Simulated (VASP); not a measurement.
Write the native input for VASP 6.6.1 that does the following.

- Task: single point
- Functional: PBE
- Potentials or basis: VASP PAW PBE potentials, release 64 (Al, C)
- Cutoff: 520 eV
- k mesh: 9 × 9 × 1
- Occupations: gaussian, width 0.1 eV
- Spin: collinear spin
- Starting moments: [0.0, 0.0, 0.0, 2.0] μB
- Dipole correction: yes
- Further INCAR settings: ALGO = Normal; EDIFF = 1e-06; NBANDS = 18; NELMDL = -8

The structure of Al3C lies in POSCAR:

```
Al3C
1.0
    2.8567582918      0.0000000000      0.0000000000
   -1.4283791459      2.4740252532      0.0000000000
    0.0000000000      0.0000000000     21.6013782090
Al C
3 1
Direct
    0.6666666667      0.3333333333      0.1851733700
    0.3333333333      0.6666666667      0.2916813796
    0.0000000000      0.0000000000      0.3981865474
    0.6666666667     -0.6666666667      0.5153087040
```

The input as run:

INCAR

```
SYSTEM = Al3C
PREC = Accurate
ENCUT = 520
EDIFF = 1E-6
ISMEAR = 0
SIGMA = 0.1
LREAL = .FALSE.
LASPH = .TRUE.
NELM = 200
ALGO = Normal
ISIF = 2
LWAVE = .FALSE.
LCHARG = .TRUE.
ISPIN = 2
MAGMOM = 0 0 0 2
LORBIT = 11
LDIPOL = .TRUE.
IDIPOL = 3
DIPOL = 0.5 0.5 0.348
GGA = PE
LELF = .TRUE.
LVHAR = .TRUE.
LVACPOTAV = .TRUE.
NBANDS = 18
GGA_COMPAT = .FALSE.
NELMDL = -8
```

KPOINTS

```
Automatic mesh
0
G
  9 9 1
  0 0 0
```

Potentials or basis: VASP PAW PBE potentials, release 64 (Al, C).

Launch:

```bash
$ cat potpaw_PBE.64/Al/POTCAR potpaw_PBE.64/C/POTCAR > POTCAR
$ mpirun -np 1 vasp_std > vasp.out
```

Results of the run:

```json
{"Largest force": "1.514 eV/Å", "Net moment": "0.42 μB per cell", "Site moments": "Al -0.00, -0.01 (each value once); C +0.23 μB", "Valence electrons inside the program's atomic spheres": "Al 0.76, 0.77, 0.73; C 1.95"}
```

Caveat: a moment this small can come from the mesh or the smearing.

It took 5.9 min on 1 thread of Intel Xeon 8259CL, with other jobs on the host, peak memory 0.37 GiB.
